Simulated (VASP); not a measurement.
# SiSn2 (Fm-3m) in VASP: relaxation of cell and atoms with PBE

Aim: the relaxation of cell and atoms of SiSn2 with PBE.

Program: VASP 6.6.1. These are calculated values, not measurements. Logs are shortened: lines on timing, memory, paths and dates and some standing lists are left out, and cuts for length are marked.

### Step 1. The cell of the first run

It takes space group Fm-3m (No. 225, cubic). Conventional cell: a = 6.360 Å, b = 6.360 Å, c = 6.360 Å, α = 90.00°, β = 90.00°, γ = 90.00°. Si (site symmetry m-3m) has 8 Sn at 2.75 Å within 3.6 Å. Within 3.6 Å of Sn (site symmetry -43m) lie 4 Si at 2.75 Å and 6 Sn at 3.18 Å.

The cell was generated, and may not be a known phase.

### Step 2. Relaxation of cell and atoms, PBE

The input, INCAR:

```
ALGO = Normal ; EDIFF = 1E-7
EDIFFG = -0.08 ; ENCUT = 500
GGA = PE ; GGA_COMPAT = False
IBRION = 2 ; ISIF = 3
ISMEAR = 0 ; LASPH = True
LCHARG = False ; LREAL = False
LWAVE = False ; NELM = 120
NELMIN = 4 ; NSW = 36
PREC = Accurate ; SIGMA = 0.2
```

The input, KPOINTS:

```
k-points
0
Gamma
  5 5 5
```

The input, POSCAR:

```
SiSn2
1.0
    0.0000000000      3.1798875100      3.1798875100
    3.1798875100      0.0000000000      3.1798875100
    3.1798875100      3.1798875100      0.0000000000
Si Sn
1 2
Direct
    0.0000000000      0.0000000000      0.0000000000
    0.2500000000      0.2500000000      0.2500000000
    0.7500000000      0.7500000000      0.7500000000
```

Potentials or basis: VASP PAW PBE potentials, release 64 (Si, Sn_d).

On the command line:

```console
$ cat potpaw_PBE.64/Si/POTCAR potpaw_PBE.64/Sn_d/POTCAR > POTCAR
$ mpirun -np 1 vasp_std > vasp.out
```

OUTCAR:

```text
EDIFF = 1E-7
   EDIFFG = -0.08
   ENCUT = 500
   GGA = PE
   IBRION = 2
   ISIF = 3
   ISMEAR = 0
   LASPH = True
   LREAL = False
   NELM = 120
   NELMIN = 4
   NSW = 36
   PREC = Accurate

 ion  position               nearest neighbor table
   1  0.000  0.000  0.000-   3 2.75   3 2.75   3 2.75   2 2.75   3 2.75   2 2.75   2 2.75   2 2.75

   2  0.250  0.250  0.250-   1 2.75   1 2.75   1 2.75   1 2.75   3 3.18   3 3.18   3 3.18   3 3.18
                             3 3.18   3 3.18
   3  0.750  0.750  0.750-   1 2.75   1 2.75   1 2.75   1 2.75   2 3.18   2 3.18   2 3.18   2 3.18
                             2 3.18   2 3.18

  LATTYP: Found a face centered cubic cell.
 ALAT       =     6.3597750200

  Lattice vectors:

 A1 = (   0.0000000000,   3.1798875100,   3.1798875100)
 A2 = (   3.1798875100,   0.0000000000,   3.1798875100)
 A3 = (   3.1798875100,   3.1798875100,   0.0000000000)

Analysis of symmetry for initial positions (statically):
=====================================================================
 Subroutine PRICEL returns:
 Original cell was already a primitive cell.

 Routine SETGRP: Setting up the symmetry group for a
 face centered cubic supercell.

 Subroutine GETGRP returns: Found 48 space group operations
 (whereof 48 operations were pure point group operations)
 out of a pool of 48 trial point group operations.

The static configuration has the point symmetry O_h .

Analysis of symmetry for dynamics (positions and initial velocities):
=====================================================================
 Subroutine PRICEL returns:
 Original cell was already a primitive cell.

 Routine SETGRP: Setting up the symmetry group for a
 face centered cubic supercell.

 Subroutine GETGRP returns: Found 48 space group operations
 (whereof 48 operations were pure point group operations)
 out of a pool of 48 trial point group operations.

The dynamic configuration has the point symmetry O_h .

 Subroutine INISYM returns: Found 48 space group operations
 (whereof 48 operations are pure point group operations),
 and found     1 'primitive' translations

----------------------------------------------------------------------------------------

                                     Primitive cell

  volume of cell :      64.3080

  direct lattice vectors                    reciprocal lattice vectors
     0.000000000  3.179887510  3.179887510    -0.157238267  0.157238267  0.157238267
     3.179887510  0.000000000  3.179887510     0.157238267 -0.157238267  0.157238267
     3.179887510  3.179887510  0.000000000     0.157238267  0.157238267 -0.157238267

  length of vectors
     4.497040043  4.497040043  4.497040043     0.272344667  0.272344667  0.272344667

  position of ions in fractional coordinates (direct lattice)
     0.000000000  0.000000000  0.000000000
     0.250000000  0.250000000  0.250000000
     0.750000000  0.750000000  0.750000000

  ion indices of the primitive-cell ions
   primitive index   ion index
                 1           1
                 2           2
                 3           3

----------------------------------------------------------------------------------------

 KPOINTS: k-points

Automatic generation of k-mesh.
 Grid dimensions read from file:
 generate k-points for:    5    5    5

 Generating k-lattice:

  Cartesian coordinates                     Fractional coordinates (reciprocal lattice)
    -0.031447653  0.031447653  0.031447653     0.200000000  0.000000000  0.000000000
     0.031447653 -0.031447653  0.031447653     0.000000000  0.200000000  0.000000000
     0.031447653  0.031447653 -0.031447653     0.000000000  0.000000000  0.200000000

  Length of vectors
     0.054468933  0.054468933  0.054468933

  Shift w.r.t. Gamma in fractional coordinates (k-lattice)
     0.000000000  0.000000000  0.000000000

 Subroutine IBZKPT returns following result:
 ===========================================

 Found     10 irreducible k-points:

 Following reciprocal coordinates:
            Coordinates               Weight
  0.000000  0.000000  0.000000      1.000000
  0.200000  0.000000  0.000000      8.000000
  0.400000  0.000000  0.000000      8.000000
  0.200000  0.200000  0.000000      6.000000
  0.400000  0.200000  0.000000     24.000000
 -0.400000  0.200000  0.000000     24.000000
 -0.200000  0.200000  0.000000     12.000000
  0.400000  0.400000  0.000000      6.000000
 -0.400000  0.400000  0.000000     12.000000
 -0.400000  0.400000  0.200000     24.000000
   k-points           NKPTS =     10   k-points in BZ     NKDIM =     10   number of bands    NBANDS=     20
   number of dos      NEDOS =    301   number of ions     NIONS =      3
   total plane-waves  NPLWV =  46656
   dimension x,y,z NGX =    36 NGY =   36 NGZ =   36
   dimension x,y,z NGXF=    72 NGYF=   72 NGZF=   72
   ions per type =               1   2
   NGX,Y,Z   is equivalent  to a cutoff of  13.31, 13.31, 13.31 a.u.
   NGXF,Y,Z  is equivalent  to a cutoff of  26.62, 26.62, 26.62 a.u.
 SYSTEM =  unknown system
   PREC   = accura    normal or accurate (medium, high low for compatibility)
   ISTART =      0    job   : 0-new  1-cont  2-samecut
   ICHARG =      2    charge: 1-file 2-atom 10-const
   ISPIN  =      1    spin polarized calculation?
   LNONCOLLINEAR =      F non collinear calculations
   LSORBIT =      F    spin-orbit coupling
   LASPH  =      T    aspherical Exc in radial PAW
   ENCUT  =  500.0 eV  36.75 Ry    6.06 a.u.   8.20  8.20  8.20*2*pi/ulx,y,z
   NELM   =    120;   NELMIN=  4; NELMDL= -5     # of ELM steps
   EDIFF  = 0.1E-06   stopping-criterion for ELM
   LREAL  =      F    real-space projection
   EDIFFG = -.8E-01   stopping-criterion for IOM
   NSW    =     36    number of steps for IOM
   IBRION =      2    ionic relax: 0-MD 1-quasi-New 2-CG
   NFREE  =      1    steps in history (QN), initial steepest desc. (CG)
   ISIF   =      3    stress and relaxation
   ISYM   =      2    0-nonsym 1-usesym 2-fastsym
   POTIM  = 0.5000    time-step for ionic-motion
   TEBEG  =    0.0;   TEEND  =   0.0 temperature during run
   PSTRESS=    0.0 pullay stress
   NELECT =      32.0000    total number of electrons
   NUPDOWN=      -1.0000    fix difference up-down
   EMIN   =  10.00;   EMAX   =-10.00  energy-range for DOS
   EFERMI =   0.00;   METHOD = LEGACY
   ISMEAR =     0;   SIGMA  =   0.20  broadening in eV -4-tet -1-fermi 0-gaus
   EFERMI_NEDOS =   21; number of points for ismear=-14 and -15
   IALGO  =     38    algorithm
   IMIX   =      4    mixing-type and parameters
     AMIX     =   0.40;   BMIX     =  1.00
     AMIX_MAG =   1.60;   BMIX_MAG =  1.00
  volume/ion in A,a.u.               =      21.44       144.66
  Fermi-wavevector in a.u.,A,eV,Ry     =   1.297288  2.451519 22.898009  1.682956
  Thomas-Fermi vector in A             =   2.428690
   LORBIT       =      0    0 simple, 1 ext, 2 COOP (PROOUT), +10 PAW based schemes
   GGA     = PE    functional components
   LHFCALC =     F    Hartree Fock is set to
   AEXX    =    0.0000 exact exchange contribution
   IVDW    =     0    specifies the selected vdW correction
   LEPSILON=     F    determine dielectric tensor
   LRPA    =     F    only Hartree local field effects (RPA)
 conjugate gradient relaxation of ions
 non-spin polarized calculation
 Gauss-broadening in eV      SIGMA  =   0.20
  energy-cutoff  :      500.00
  volume of cell :       64.31
 maximum number of plane-waves:      1642
 NGX is ok and might be reduce to    36
   NGX = 17   NGY = 17   NGZ = 17

--------------------------------------- Ionic step        1  -------------------------------------------

 number of electron      32.0000003 magnetization

 Free energy of the ion-electron system (eV)
  ---------------------------------------------------
  ext. energy  EPLUGINS =         0.00000000
  ---------------------------------------------------
  free energy    TOTEN  =       -11.33463121 eV

  energy without entropy =      -11.27334372  energy(sigma->0) =      -11.30398747

 E-fermi :   9.4306     XC(G=0): -10.7087

 val. band max:        9.4056225224   @ k =  -0.4000   0.2000   0.0000
 cond. band min:       9.4369469005   @ k =   0.2000   0.0000   0.0000
 fundamental gap:      0.0313243781
 Fermi energy:         9.4306254128

 k-point     1 :       0.0000    0.0000    0.0000
  band No.  band energies     occupation
      1     -12.2828      2.00000
      2     -12.2828      2.00000
      3     -12.1939      2.00000
      4     -12.1939      2.00000
      5     -12.1939      2.00000
      6     -12.0068      2.00000
[... 12 lines left out ...]
     19       8.0921      2.00000
     20      13.5800      0.00000

 k-point     2 :       0.2000    0.0000    0.0000
  band No.  band energies     occupation
      1     -12.2465      2.00000
      2     -12.2465      2.00000
      3     -12.1785      2.00000
      4     -12.1736      2.00000
      5     -12.1736      2.00000
      6     -12.0233      2.00000
[... 12 lines left out ...]
     19      11.5068      0.00000
     20      12.6034      0.00000
[... 224 lines left out ...]
  FORCE on cell =-STRESS in cart. coord.  units (eV):
  Direction    XX          YY          ZZ          XY          YZ          ZX
  --------------------------------------------------------------------------------------
  -------------------------------------------------------------------------------------
  Total       -1.3990360     -1.3990360     -1.3990360      0.0000000     -0.0000000      0.0000000
  in kB      -25.7691669    -25.7691669    -25.7691669      0.0000000     -0.0000000      0.0000000
  external PRESSURE =     -25.7691669 kB  Pullay stress =       0.0000000 kB

 VOLUME and BASIS-vectors are now :
 -----------------------------------------------------------------------------
  energy-cutoff  :      500.00
  volume of cell :       86.98
      direct lattice vectors                 reciprocal lattice vectors
     0.000000000  3.516708417  3.516708417    -0.142178407  0.142178407  0.142178407
     3.516708417  0.000000000  3.516708417     0.142178407 -0.142178407  0.142178407
     3.516708417  3.516708417 -0.000000000     0.142178407  0.142178407 -0.142178407

 POSITION                                       TOTAL-FORCE (eV/Angst)
 -----------------------------------------------------------------------------------
      3.51671      7.03342      3.51671        -0.000000      0.000000     -0.000000
      1.75835      1.75835      1.75835         0.000000     -0.000000      0.000000
      5.27506      5.27506      5.27506         0.000000     -0.000000     -0.000000
 -----------------------------------------------------------------------------------
    total drift:                                0.000000      0.000000      0.000000

  FREE ENERGIE OF THE ION-ELECTRON SYSTEM (eV)
  ---------------------------------------------------
  free  energy   TOTEN  =       -11.9747210273 eV

  energy  without entropy=      -11.8999415553  energy(sigma->0) =      -11.93733129

--------------------------------------- Ionic step        3  -------------------------------------------

 number of electron      31.9999983 magnetization

 Free energy of the ion-electron system (eV)
  ---------------------------------------------------
  ext. energy  EPLUGINS =         0.00000000
  ---------------------------------------------------
  free energy    TOTEN  =       -12.02649049 eV

  energy without entropy =      -11.94820465  energy(sigma->0) =      -11.98734757

 E-fermi :   6.6226     XC(G=0):  -9.6752

 val. band max:        6.5820961882   @ k =  -0.4000   0.4000   0.0000
 cond. band min:       6.7288930053   @ k =   0.2000   0.2000   0.0000
 fundamental gap:      0.1467968171
 Fermi energy:         6.6226237351

 k-point     1 :       0.0000    0.0000    0.0000
  band No.  band energies     occupation
      1     -14.8032      2.00000
      2     -14.8032      2.00000
      3     -14.7539      2.00000
      4     -14.7539      2.00000
      5     -14.7539      2.00000
      6     -14.6711      2.00000
[... 12 lines left out ...]
     19       5.7349      2.00000
     20      10.4938      0.00000

 k-point     2 :       0.2000    0.0000    0.0000
  band No.  band energies     occupation
      1     -14.7852      2.00000
      2     -14.7852      2.00000
      3     -14.7466      2.00000
      4     -14.7451      2.00000
      5     -14.7451      2.00000
      6     -14.6785      2.00000
[... 12 lines left out ...]
     19       8.4877      0.00000
     20       9.8203      0.00000
[... 187 lines left out ...]
  FORCE on cell =-STRESS in cart. coord.  units (eV):
  Direction    XX          YY          ZZ          XY          YZ          ZX
  --------------------------------------------------------------------------------------
  -------------------------------------------------------------------------------------
  Total        0.0765730      0.0765730      0.0765730     -0.0000000     -0.0000000      0.0000000
  in kB        1.5206707      1.5206707      1.5206707     -0.0000000     -0.0000000      0.0000000
  external PRESSURE =       1.5206707 kB  Pullay stress =       0.0000000 kB

 VOLUME and BASIS-vectors are now :
 -----------------------------------------------------------------------------
  energy-cutoff  :      500.00
  volume of cell :       80.68
      direct lattice vectors                 reciprocal lattice vectors
     0.000000000  3.429574785  3.429574785    -0.145790668  0.145790668  0.145790668
     3.429574785  0.000000000  3.429574785     0.145790668 -0.145790668  0.145790668
     3.429574785  3.429574785 -0.000000000     0.145790668  0.145790668 -0.145790668

 POSITION                                       TOTAL-FORCE (eV/Angst)
 -----------------------------------------------------------------------------------
      0.00000      0.00000      0.00000         0.000000     -0.000000     -0.000000
      1.71479      1.71479      1.71479        -0.000000     -0.000000     -0.000000
      5.14436      5.14436      5.14436         0.000000      0.000000      0.000000
 -----------------------------------------------------------------------------------
    total drift:                                0.000000      0.000000      0.000000

  FREE ENERGIE OF THE ION-ELECTRON SYSTEM (eV)
  ---------------------------------------------------
  free  energy   TOTEN  =       -12.0264904918 eV

  energy  without entropy=      -11.9482046464  energy(sigma->0) =      -11.98734757

 reached required accuracy - stopping structural energy minimisation
```

It took 40 s on 1 thread of Intel Xeon 8481C, shared host; peak memory 0.21 GiB.

Results:

* Free energy: -12.0265 eV
* Relaxed volume: 26.89 Å³/atom
* Relaxed cell: a = 4.850 Å, b = 4.850 Å, c = 4.850 Å, α = 60.00°, β = 60.00°, γ = 60.00°
* Space group after relaxing (to 0.1 Å): Fm-3m (No. 225)
* Energy gained by relaxing: 230.6 meV/atom
* Ionic steps: 3
* Pressure after relaxing: 0.2 GPa
* Band gap on the k mesh: zero (bands 16 and 17 overlap by 0.99 eV)

The path:
```
step  energy change (eV)  largest force (eV/Å)  pressure (GPa)  volume (Å³)
   1              0.0000                0.0000           16.41        64.31
   2             -0.6401                0.0000           -2.58        86.98
   3             -0.6919                0.0000            0.15        80.68
```

Final structure:
```
Si Sn
1.0
     0.00000    3.42957    3.42957
     3.42957    0.00000    3.42957
     3.42957    3.42957    0.00000
Si Sn
1 2
Direct
  0.00000 0.00000 0.00000
  0.25000 0.25000 0.25000
  0.75000 0.75000 0.75000
```

Levels at points of the mesh, in eV from the Fermi level:
| k point | band 12 | band 13 | band 14 | band 15 | band 16 | band 17 | band 18 | band 19 | band 20 |
| --- | --- | --- | --- | --- | --- | --- | --- | --- | --- |
| (0.00, 0.00, 0.00) | -3.49 | -2.48 | -1.01 | -1.01 | -1.01 | -0.89 | -0.89 | -0.89 | 3.87 |

Caveat: the volume moved by over 15 % at a fixed basis, so the end points are rough; spin-orbit coupling is left out, which moves the levels of the heavy elements.

The gap in the log of VASP goes by the Fermi energy; the results here count the filled bands.